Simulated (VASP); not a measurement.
Here is a VASP 6.6.1 calculation.

Contents of INCAR:

```
SYSTEM = Co
PREC     = Accurate       ! precision mode
ENCUT    = 600            ! plane-wave cutoff, eV
EDIFF    = 1E-6           ! SCF threshold, eV
ISMEAR   = 0              ! smearing method
SIGMA    = 0.1            ! smearing width, eV
LREAL    = .False.        ! projectors in reciprocal space
LASPH    = .True.         ! aspherical terms in the spheres
NELM     = 200            ! most SCF steps
ALGO     = Normal         ! electronic algorithm
ISIF     = 2              ! what is computed and relaxed
LWAVE    = .False.        ! write WAVECAR
LCHARG   = .True.         ! write CHGCAR
LNONCOLLINEAR= .True.         ! non-collinear magnetism
MAGMOM   = 0 0 1.8 0 0 1.8 ! initial moments
LORBIT   = 11             ! projections on sites
LMAXMIX  = 4              ! l up to which the mixer works
GGA      = PE             ! functional
LVHAR    = .True.       
NBANDS   = 30             ! bands
GGA_COMPAT= .False.
```

KPOINTS

```
regular mesh
0
Gamma
  4 4 2
  0 0 0
```

The input POSCAR:

```
Co
1.0
    2.5009372900      0.0000000000      0.0000000000
   -1.2504686450      2.1658752261      0.0000000000
    0.0000000000      0.0000000000      4.0591598855
Co
2
Direct
    0.3333333330      0.6666666670      0.2500000000
    0.6666666670      0.3333333330      0.7500000000
```

Potentials or basis: VASP PAW PBE potentials, release 64 (Co).

The run is started by

```bash
$ cat potpaw_PBE.64/Co/POTCAR > POTCAR
$ mpirun -np 1 vasp_ncl > vasp.out
```

(1) Predict the pressure.

(2) What does it give for the band gap on the k mesh?

(3) Predict the net moment.

Results:

(1) -1.7 GPa.

(2) zero (bands 18 and 19 overlap by 2.17 eV).

(3) 3.37 μB per cell.

Caveat: the k points lie up to 0.77 Å⁻¹ apart, too coarse for converged energies and pressures of a metal.

The PBE single point behind this (2 atoms in its input) took 46 s on one MPI rank of Intel Xeon 8481C. The host was shared with other jobs, which can slow a run.
